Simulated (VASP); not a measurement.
# HfN (P6_3/mmc) in VASP: single point with PBEsol

Aim: the single point of HfN with PBEsol.

Everything below comes from runs of VASP 6.6.1. Logs are shortened: lines on timing, memory, paths and dates and some standing lists are left out, and cuts for length are marked.

### Step 1. The cell of the first run

Symmetry: P6_3/mmc, No. 194, hexagonal system. The conventional cell has a = 3.134 Å, b = 3.134 Å, c = 5.417 Å, α = 90.00°, β = 90.00°, γ = 120.00°. Hf (site symmetry -6m2) has 6 N at 2.26 Å within 3.0 Å. N (site symmetry -3m) has 6 Hf at 2.26 Å and 2 N at 2.71 Å within 3.0 Å.

### Step 2. Single point, PBEsol

The input, INCAR:

```
SYSTEM = HfN
ALGO = Normal
EDIFF = 1E-6
ENCUT = 600
GGA = PS
GGA_COMPAT = .False.
ISIF = 2
ISMEAR = 0
LASPH = .True.
LCHARG = .True.
LELF = .True.
LREAL = .False.
LVHAR = .True.
LWAVE = .False.
NBANDS = 23
NELM = 120
PREC = Accurate
SIGMA = 0.1
```

The input, KPOINTS:

```
k-points
0
Gamma
  8 8 4
  0 0 0
```

The input, POSCAR:

```
HfN
1.0
    3.1339100000      0.0000000000      0.0000000000
   -1.5669500000      2.7140400000      0.0000000000
    0.0000000000      0.0000000000      5.4167700000
Hf N
2 2
Direct
    0.6666666667      0.3333333333      0.7500000000
    0.3333333333      0.6666666667      0.2500000000
    0.0000000000      0.0000000000      0.0000000000
    0.0000000000      0.0000000000      0.5000000000
```

Potentials or basis: VASP PAW PBE potentials, release 64 (Hf_pv, N).

On the command line:

```bash
> cat potpaw_PBE.64/Hf_pv/POTCAR potpaw_PBE.64/N/POTCAR > POTCAR
> mpirun -np 1 vasp_std > vasp.out
```

OUTCAR:

```text
SYSTEM = HfN
   EDIFF = 1E-6
   ENCUT = 600
   GGA = PS
   ISIF = 2
   ISMEAR = 0
   LASPH = .True.
   LREAL = .False.
   NELM = 120
   PREC = Accurate

 ion  position               nearest neighbor table
   1  0.667  0.333  0.750-   3 2.26   4 2.26   3 2.26   4 2.26   3 2.26   4 2.26   2 3.26   2 3.26
                             2 3.26   2 3.26   2 3.26   2 3.26
   2  0.333  0.667  0.250-   3 2.26   4 2.26   3 2.26   4 2.26   3 2.26   4 2.26   1 3.26   1 3.26
                             1 3.26   1 3.26   1 3.26   1 3.26
   3  0.000  0.000  0.000-   2 2.26   1 2.26   2 2.26   1 2.26   1 2.26   2 2.26
   4  0.000  0.000  0.500-   2 2.26   1 2.26   2 2.26   1 2.26   1 2.26   2 2.26

  LATTYP: Found a hexagonal cell.
 ALAT       =     3.1339100000
 C/A-ratio  =     1.7284382768

  Lattice vectors:

 A1 = (   3.1339100000,   0.0000000000,   0.0000000000)
 A2 = (  -1.5669500000,   2.7140400000,   0.0000000000)
 A3 = (   0.0000000000,   0.0000000000,   5.4167700000)

Analysis of symmetry for initial positions (statically):
=====================================================================
 Subroutine PRICEL returns:
 Original cell was already a primitive cell.

 Routine SETGRP: Setting up the symmetry group for a
 hexagonal supercell.

 Subroutine GETGRP returns: Found 24 space group operations
 (whereof 12 operations were pure point group operations)
 out of a pool of 24 trial point group operations.

The static configuration has the point symmetry D_3d.
 The point group associated with its full space group is D_6h.

Analysis of symmetry for dynamics (positions and initial velocities):
=====================================================================
 Subroutine PRICEL returns:
 Original cell was already a primitive cell.

 Routine SETGRP: Setting up the symmetry group for a
 hexagonal supercell.

 Subroutine GETGRP returns: Found 24 space group operations
 (whereof 12 operations were pure point group operations)
 out of a pool of 24 trial point group operations.

The dynamic configuration has the point symmetry D_3d.
 The point group associated with its full space group is D_6h.

 Subroutine INISYM returns: Found 24 space group operations
 (whereof 12 operations are pure point group operations),
 and found     1 'primitive' translations

----------------------------------------------------------------------------------------

                                     Primitive cell

  volume of cell :      46.0726

  direct lattice vectors                    reciprocal lattice vectors
     3.133910000  0.000000000  0.000000000     0.319090210  0.184226616  0.000000000
    -1.566950000  2.714040000  0.000000000     0.000000000  0.368454407  0.000000000
     0.000000000  0.000000000  5.416770000     0.000000000  0.000000000  0.184611863

  length of vectors
     3.133910000  3.133902587  5.416770000     0.368453536  0.368454407  0.184611863

  position of ions in fractional coordinates (direct lattice)
     0.666666667  0.333333333  0.750000000
     0.333333333  0.666666667  0.250000000
     0.000000000  0.000000000  0.000000000
     0.000000000  0.000000000  0.500000000

  ion indices of the primitive-cell ions
   primitive index   ion index
                 1           1
                 2           2
                 3           3
                 4           4

----------------------------------------------------------------------------------------

 KPOINTS: k-points

Automatic generation of k-mesh.
 Grid dimensions read from file:
 generate k-points for:    8    8    4

 Generating k-lattice:

  Cartesian coordinates                     Fractional coordinates (reciprocal lattice)
     0.039886276  0.023028327  0.000000000     0.125000000  0.000000000  0.000000000
     0.000000000  0.046056801  0.000000000     0.000000000  0.125000000  0.000000000
     0.000000000  0.000000000  0.046152966     0.000000000  0.000000000  0.250000000

  Length of vectors
     0.046056692  0.046056801  0.046152966

  Shift w.r.t. Gamma in fractional coordinates (k-lattice)
     0.000000000  0.000000000  0.000000000

 Subroutine IBZKPT returns following result:
 ===========================================

 Found     30 irreducible k-points:

 Following reciprocal coordinates:
            Coordinates               Weight
  0.000000  0.000000  0.000000      1.000000
  0.125000  0.000000  0.000000      6.000000
  0.250000  0.000000  0.000000      6.000000
  0.375000  0.000000  0.000000      6.000000
  0.500000  0.000000  0.000000      3.000000
  0.125000  0.125000  0.000000      6.000000
[... 16 lines left out ...]
  0.250000  0.000000  0.500000      6.000000
  0.375000  0.000000  0.500000      6.000000
 [... further k-points ...]
   k-points           NKPTS =     30   k-points in BZ     NKDIM =     30   number of bands    NBANDS=     23
   number of dos      NEDOS =    301   number of ions     NIONS =      4
   total plane-waves  NPLWV =  37632
   dimension x,y,z NGX =    28 NGY =   28 NGZ =   48
   dimension x,y,z NGXF=    56 NGYF=   56 NGZF=   96
   ions per type =               2   2
   NGX,Y,Z   is equivalent  to a cutoff of  14.85, 14.85, 14.73 a.u.
   NGXF,Y,Z  is equivalent  to a cutoff of  29.71, 29.71, 29.46 a.u.
 SYSTEM =  HfN
   PREC   = accura    normal or accurate (medium, high low for compatibility)
   ISTART =      0    job   : 0-new  1-cont  2-samecut
   ICHARG =      2    charge: 1-file 2-atom 10-const
   ISPIN  =      1    spin polarized calculation?
   LNONCOLLINEAR =      F non collinear calculations
   LSORBIT =      F    spin-orbit coupling
   LASPH  =      T    aspherical Exc in radial PAW
   ENCUT  =  600.0 eV  44.10 Ry    6.64 a.u.   6.26  6.26 10.82*2*pi/ulx,y,z
   NELM   =    120;   NELMIN=  2; NELMDL= -5     # of ELM steps
   EDIFF  = 0.1E-05   stopping-criterion for ELM
   LREAL  =      F    real-space projection
   EDIFFG = 0.1E-04   stopping-criterion for IOM
   NSW    =      0    number of steps for IOM
   IBRION =     -1    ionic relax: 0-MD 1-quasi-New 2-CG
   NFREE  =      0    steps in history (QN), initial steepest desc. (CG)
   ISIF   =      2    stress and relaxation
   ISYM   =      2    0-nonsym 1-usesym 2-fastsym
   POTIM  = 0.5000    time-step for ionic-motion
   TEBEG  =    0.0;   TEEND  =   0.0 temperature during run
   PSTRESS=    0.0 pullay stress
   NELECT =      30.0000    total number of electrons
   NUPDOWN=      -1.0000    fix difference up-down
   EMIN   =  10.00;   EMAX   =-10.00  energy-range for DOS
   EFERMI =   0.00;   METHOD = LEGACY
   ISMEAR =     0;   SIGMA  =   0.10  broadening in eV -4-tet -1-fermi 0-gaus
   EFERMI_NEDOS =   21; number of points for ismear=-14 and -15
   IALGO  =     38    algorithm
   IMIX   =      4    mixing-type and parameters
     AMIX     =   0.40;   BMIX     =  1.00
     AMIX_MAG =   1.60;   BMIX_MAG =  1.00
  volume/ion in A,a.u.               =      11.52        77.73
  Fermi-wavevector in a.u.,A,eV,Ry     =   1.418951  2.681429 27.394285  2.013423
  Thomas-Fermi vector in A             =   2.540023
   LORBIT       =      0    0 simple, 1 ext, 2 COOP (PROOUT), +10 PAW based schemes
   GGA     = PS    functional components
   LHFCALC =     F    Hartree Fock is set to
   AEXX    =    0.0000 exact exchange contribution
   IVDW    =     0    specifies the selected vdW correction
   LEPSILON=     F    determine dielectric tensor
   LRPA    =     F    only Hartree local field effects (RPA)
 non-spin polarized calculation
 Gauss-broadening in eV      SIGMA  =   0.10
  energy-cutoff  :      600.00
  volume of cell :       46.07
 maximum number of plane-waves:      1581
 NGX is ok and might be reduce to    28

 number of electron      30.0000002 magnetization

 Free energy of the ion-electron system (eV)
  ---------------------------------------------------
  ext. energy  EPLUGINS =         0.00000000
  ---------------------------------------------------
  free energy    TOTEN  =       -45.83836728 eV

  energy without entropy =      -45.82435120  energy(sigma->0) =      -45.83135924

 E-fermi :   7.5921     XC(G=0): -12.9041

 val. band max:        7.5636406450   @ k =   0.3750   0.1250   0.5000
 cond. band min:       7.5959549044   @ k =   0.1250   0.0000   0.0000
 fundamental gap:      0.0323142594
 Fermi energy:         7.5920690032

 k-point     1 :       0.0000    0.0000    0.0000
  band No.  band energies     occupation
      1     -23.8841      2.00000
      2     -23.0133      2.00000
      3     -22.9128      2.00000
      4     -22.9128      2.00000
      5     -22.8513      2.00000
      6     -22.8513      2.00000
[... 15 lines left out ...]
     22      13.4015      0.00000
     23      13.4015      0.00000

 k-point     2 :       0.1250    0.0000    0.0000
  band No.  band energies     occupation
      1     -23.8286      2.00000
      2     -23.0466      2.00000
      3     -23.0187      2.00000
      4     -22.9771      2.00000
      5     -22.9532      2.00000
      6     -22.8648      2.00000
[... 15 lines left out ...]
     22      12.8593      0.00000
     23      13.3492      0.00000

 k-point     3 :       0.2500    0.0000    0.0000
  band No.  band energies     occupation
      1     -23.6823      2.00000
      2     -23.3722      2.00000
      3     -23.2511      2.00000
      4     -23.0422      2.00000
      5     -23.0394      2.00000
      6     -22.9074      2.00000
[... 15 lines left out ...]
     22      12.9067      0.00000
     23      13.1347      0.00000
[... 495 lines left out ...]
 k-point    23 :       0.2500    0.0000    0.5000
  band No.  band energies     occupation
      1     -23.5099      2.00000
      2     -23.5099      2.00000
      3     -23.1689      2.00000
      4     -23.1689      2.00000
      5     -22.9739      2.00000
      6     -22.9739      2.00000
[... 15 lines left out ...]
     22      12.8814      0.00000
     23      14.1222      0.00000

 k-point    24 :       0.3750    0.0000    0.5000
  band No.  band energies     occupation
      1     -23.6951      2.00000
      2     -23.6951      2.00000
      3     -23.1959      2.00000
      4     -23.1959      2.00000
      5     -23.0377      2.00000
      6     -23.0377      2.00000
[... 15 lines left out ...]
     22      13.2395      0.00000
     23      14.9922      0.00000

 [... further k-points ...]

------------------------ aborting loop because EDIFF is reached ----------------------------------------

  FORCE on cell =-STRESS in cart. coord.  units (eV):
  Direction    XX          YY          ZZ          XY          YZ          ZX
  --------------------------------------------------------------------------------------
  -------------------------------------------------------------------------------------
  Total       -1.1961550     -1.1961500     -1.3168845     -0.0000022      0.0000000      0.0000000
  in kB      -41.5963158    -41.5961419    -45.7946885     -0.0000766      0.0000000      0.0000000
  external PRESSURE =     -42.9957154 kB  Pullay stress =       0.0000000 kB

 VOLUME and BASIS-vectors are now :
 -----------------------------------------------------------------------------
  energy-cutoff  :      600.00
  volume of cell :       46.07
      direct lattice vectors                 reciprocal lattice vectors
     3.133910000  0.000000000  0.000000000     0.319090210  0.184226616  0.000000000
    -1.566950000  2.714040000  0.000000000     0.000000000  0.368454407  0.000000000
     0.000000000  0.000000000  5.416770000     0.000000000  0.000000000  0.184611863

 POSITION                                       TOTAL-FORCE (eV/Angst)
 -----------------------------------------------------------------------------------
      1.56696      0.90468      4.06258        -0.000000     -0.000000     -0.000000
      0.00000      1.80936      1.35419         0.000000      0.000000      0.000000
      0.00000      0.00000      0.00000        -0.000000     -0.000000     -0.000000
      0.00000      0.00000      2.70838        -0.000000     -0.000000     -0.000000
 -----------------------------------------------------------------------------------
    total drift:                               -0.000000      0.000000     -0.000000

  FREE ENERGIE OF THE ION-ELECTRON SYSTEM (eV)
  ---------------------------------------------------
  free  energy   TOTEN  =       -45.8383672839 eV

  energy  without entropy=      -45.8243511982  energy(sigma->0) =      -45.83135924
```

Run time: 36 s. Hardware: 1 thread of Intel Xeon 8481C, shared host; peak memory 0.2 GiB.

What came out:

```
Free energy            : -45.8384 eV
Pressure               : -4.3 GPa
Band gap on the k mesh : zero (bands 15 and 16 overlap by 2.31 eV)
```

Levels at points of the mesh, in eV from the Fermi level:
```csv
k point,band 12,band 13,band 14,band 15,band 16,band 17,band 18,band 19
"(0.00, 0.00, 0.00)",-3.40,-3.40,-1.54,-0.47,0.88,0.88,1.23,2.00
"(0.50, 0.00, 0.00)",-5.30,-3.08,-2.65,-2.24,2.62,2.91,4.62,4.82
"(0.00, 0.00, 0.50)",-4.21,-4.21,-4.21,2.03,2.03,3.07,3.07,3.07
"(0.50, 0.00, 0.50)",-5.30,-4.30,-4.30,-0.11,-0.11,4.91,4.91,4.97
```

Caveat: the cell stands under tension; the PAW data sets were made with another functional, which shifts forces and pressure a little; spin-orbit coupling is left out, which moves the levels of the heavy elements.

The gap in the log of VASP goes by the Fermi energy; the results here count the filled bands.